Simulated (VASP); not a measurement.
Write the native input for VASP 6.6.1 that does the following.

| Item | Value |
| --- | --- |
| Task | relaxation of cell and atoms |
| Functional | PBE |
| Potentials or basis | VASP PAW PBE potentials, release 64 (Be, H) |
| Cutoff | 600 eV |
| k mesh | 12 × 12 × 12 |
| Occupations | gaussian, width 0.1 eV |
| Spin | no spin polarisation |
| Dipole correction | no |
| Further INCAR settings | ALGO = Normal; EDIFF = 1e-06; IBRION = 2; EDIFFG = -0.01; NSW = 100; ISIF = 3 |

The structure of Be2H3 lies in POSCAR:

```
Be2H3
1.0
    2.0103916332      1.1607001506      3.0518975470
   -2.0103916332      1.1607001506      3.0518975470
    0.0000000000     -2.3214003013      3.0518975470
Be H
2 3
Direct
    0.3656291889      0.3656291889      0.3656291889
    0.6343708111      0.6343708111      0.6343708111
    0.0000000000      0.3157060901      0.6842939099
    0.6842939099      0.0000000000      0.3157060901
    0.3157060901      0.6842939099      0.0000000000
```

The cell was generated, and may not be a known phase.

One way to write it, as run:

INCAR

```
SYSTEM = Be2H3
ALGO     = Normal         ! electronic algorithm
EDIFF    = 1E-6           ! SCF threshold, eV
EDIFFG   = -0.01          ! ionic threshold
ENCUT    = 600            ! plane-wave cutoff, eV
GGA      = PE             ! functional
IBRION   = 2              ! ionic algorithm
ISIF     = 3              ! what is computed and relaxed
ISMEAR   = 0              ! smearing method
LASPH    = .TRUE.         ! aspherical terms in the spheres
LCHARG   = .FALSE.        ! write CHGCAR
LREAL    = .FALSE.        ! projectors in reciprocal space
LWAVE    = .FALSE.        ! write WAVECAR
NELM     = 60             ! most SCF steps
NSW      = 100            ! ionic steps
PREC     = Accurate       ! precision mode
SIGMA    = 0.1            ! smearing width, eV
```

KPOINTS

```
k-points
0
G
  12 12 12
  0 0 0
```

Potentials or basis: VASP PAW PBE potentials, release 64 (Be, H).

Run with:

```bash
$ cat potpaw_PBE.64/Be/POTCAR potpaw_PBE.64/H/POTCAR > POTCAR
$ mpirun -np 1 vasp_std > vasp.out
```

It gave:

| Quantity | Value |
| --- | --- |
| Relaxed volume | 8.55 Å³/atom |
| Relaxed cell | a = 3.835 Å, b = 3.835 Å, c = 3.835 Å, α = 63.29°, β = 63.29°, γ = 63.29° |
| Space group after relaxing (to 0.1 Å) | R32 (No. 155) |
| Energy gained by relaxing | 0.0 meV/atom |
| Ionic steps | 2 |
| Pressure after relaxing | 0.0 GPa |
| Largest force after relaxing | 0.006 eV/Å |
| Band gap on the k mesh | zero (an odd number of electrons rules out a gap without spin polarisation) |

Caveat: an odd number of electrons without spin polarisation forces a metal; a magnetic or distorted state may lie lower.

Wall time 44 s on 1 thread of Intel Xeon 8481C, with other jobs on the host, peak memory 0.22 GiB.
